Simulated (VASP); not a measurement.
**ZrAl2Te4: single point with r2SCAN**

The system is ZrAl2Te4.

```xyz
7
Lattice="0.0000 5.4991 0.0000 5.4991 0.0000 0.0000 2.7496 2.7496 -5.6521" Properties=species:S:1:pos:R:3 pbc="T T T"
Al    2.7496    2.7496    0.0000
Al    2.7496    5.4991   -2.8260
Zr    0.0000    0.0000    0.0000
Te    4.4116    3.9960   -3.9829
Te    1.2465    3.8371   -1.6692
Te    6.5866    7.0022   -3.9829
Te    4.2526    1.6620   -1.6692
```

```json
{
  "Program": "VASP 6.6.1",
  "Task": "single point",
  "Functional": "r2SCAN",
  "Potentials or basis": "VASP PAW PBE potentials, release 64 (Al, Zr_sv, Te)",
  "Cutoff": "550 eV",
  "k mesh": "5 × 5 × 5",
  "Occupations": "fermi-dirac, width 0.134 eV",
  "Spin": "no spin polarisation"
}
```

The pressure is 20.0 GPa and the largest force is 0.009 eV/Å. The band gap on the k mesh is zero (bands 21 and 22 overlap by 0.98 eV).

Forces in eV/Å, atoms in the order of the input:
```
Al   0.000  0.000  0.000
Al   0.000  0.000  0.000
Zr   0.000  0.000  0.000
Te   0.005 -0.007  0.004
Te  -0.007 -0.005 -0.004
Te  -0.005  0.007  0.004
Te   0.007  0.005 -0.004
```

Levels at points of the mesh, in eV from the Fermi level:
| k point | band 18 | band 19 | band 20 | band 21 | band 22 | band 23 | band 24 | band 25 |
| --- | --- | --- | --- | --- | --- | --- | --- | --- |
| (0.00, 0.00, 0.00) | -2.27 | -2.16 | -2.16 | -1.07 | -0.65 | 1.02 | 1.02 | 1.15 |

Run time: 6.5 min on 1 thread of Intel(R) Xeon(R) Processor (Emerald Rapids), on a shared host, peak memory 0.4 GiB.

Caveat: the cell stands under pressure; the PAW data sets were made with another functional, which shifts forces and pressure a little; spin-orbit coupling is left out, which moves the levels of the heavy elements.
